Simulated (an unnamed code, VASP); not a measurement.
**Two plane-wave programs on As3P**

```
P As
1.0
     3.49516    0.00000    0.00000
    -1.74758    3.02690    0.00000
     0.00000    0.00000   36.98688
P As
1 3
Cartesian
  0.0000 0.0000 6.7093
  0.0000 2.0179 8.0163
  0.0000 2.0179 11.8977
  0.0000 0.0000 13.3173
```

Alike in both runs: task single point; functional PBE; dispersion D3(BJ); k mesh 12 × 12 × 1; occupations gaussian, width 0.02 eV; no spin polarisation.

|  | VASP | unnamed code |
| --- | --- | --- |
| version | VASP 6.6.1 | unnamed code |
| potentials or method | VASP PAW PBE potentials, release 64 (P, As_d) | scalar-relativistic, plane waves, PAW |
| plane-wave cutoff (eV) | 400 | 420 |
| valence electrons in the cell | 50 | 50 |

The unnamed code gave:

| Item | Value |
| --- | --- |
| gap on the k mesh at the Fermi level (eV) | 1.02 |
| least direct gap on the mesh (eV) | 1.70 |
| rms of the force components (eV/Å) | 0.002 |

Q: What did VASP give for the same quantities?

A: gap on the k mesh at the Fermi level (eV): 1.03; least direct gap on the mesh (eV): 1.71; rms of the force components (eV/Å): 0.014.

Atom by atom the forces differ by 0.012 eV/Å (rms over components).

Cost of the runs:

|  | VASP | unnamed code |
| --- | --- | --- |
| wall time | not given | 248 s |
| run on | 1 core | 1 thread |
| processor | AMD EPYC 7R13 (Zen 3) | Intel Xeon at 2.5 GHz (Skylake/Cascade Lake) |
| launch command | `mpirun -np 1 vasp_std > vasp.out` | `dft run input.yaml --threads 1 --pin off --max-ram 2560MiB --backend cpu --events-out ev --progress --plain --runs-dir out` |

Each run was timed once on a host shared with other jobs, which can slow it. A time includes anything else that the run computed. The unnamed code was a development build.
